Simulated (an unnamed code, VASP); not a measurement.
## Hf: VASP beside the unnamed code

File INCAR:

```
PREC = Accurate ; ENCUT = 520
EDIFF = 1E-6 ; ISMEAR = 0
SIGMA = 0.1 ; LREAL = False
LASPH = True ; NELM = 60
ALGO = Normal ; ISIF = 2
LWAVE = False ; LCHARG = False
LDIPOL = True ; IDIPOL = 3
DIPOL = 0.5 0.5 0.500 ; GGA = PE
NBANDS = 28
```

Contents of KPOINTS:

```
regular mesh
0
Gamma
  12 12 1
```

Contents of POSCAR:

```
Hf
1.0
    3.2047644779      0.0000000000      0.0000000000
   -1.6023822390      2.7754074510      0.0000000000
    0.0000000000      0.0000000000     22.6013660601
Hf
4
Direct
    0.3333333333      0.6666666667      0.3318383491
    0.6666666667      0.3333333333      0.4439461164
    0.3333333333      0.6666666667      0.5560538836
    0.6666666667      0.3333333333      0.6681616509
```

Input for the unnamed code:

```yaml
crystal:
  lattice:
    - [3.2047644779, 0.0, 0.0]
    - [-1.602382239, 2.775407451, 0.0]
    - [0.0, 0.0, 22.6013660601]
  atoms:
    - { symbol: Hf, position: [0.3333333333, 0.6666666667, 0.3318383491] }
    - { symbol: Hf, position: [0.6666666667, 0.3333333333, 0.4439461164] }
    - { symbol: Hf, position: [0.3333333333, 0.6666666667, 0.5560538836] }
    - { symbol: Hf, position: [0.6666666667, 0.3333333333, 0.6681616509] }
basis:
  ecutwfc: 420
kpoints:
  mp_grid: { grid: [12, 12, 1] }
hamiltonian:
  xc: pbe
scf:
  occupations: { method: gaussian, width: 0.1 }
output:
  forces: true
  eigenvalues: true
efield:
  axis: 3
  dipole_correction: true
  ramp_width: 0.04
```

Alike in both runs: task single point; functional PBE; k mesh 12 × 12 × 1; occupations gaussian, width 0.1 eV; no spin polarisation.

```csv
,VASP,unnamed code
version,VASP 6.6.1,unnamed code
potentials or method,"VASP PAW PBE potentials, release 64 (Hf_pv)","scalar-relativistic, plane waves, PAW"
plane-wave cutoff (eV),520,420
valence electrons in the cell,40,104
```

```tsv
	VASP	unnamed code	unnamed code less VASP
gap on the k mesh at the Fermi level (eV)	none	none	-
rms of the force components (eV/Å)	0.441	0.430	-0.0113
```

Atom by atom the forces differ by 0.015 eV/Å (rms over components). A gap of «none» marks a metal or a gap that the smearing closes. VASP's potentials hold 40 valence electrons a cell and the unnamed code's 104, so a difference there can come from the potentials and not from the codes.

Spin-orbit coupling is off throughout.

How long it took:

- unnamed code: 10 s of wall time on 2 threads of an Arm Neoverse V1, started by `dft run input.yaml --threads 2 --pin off --max-ram 5632MiB --backend cpu --events-out ev --progress --plain --runs-dir out`.

Each time is that of a single run on a shared host, so it is rough. A time includes anything else that the run computed. The unnamed code was a development build.
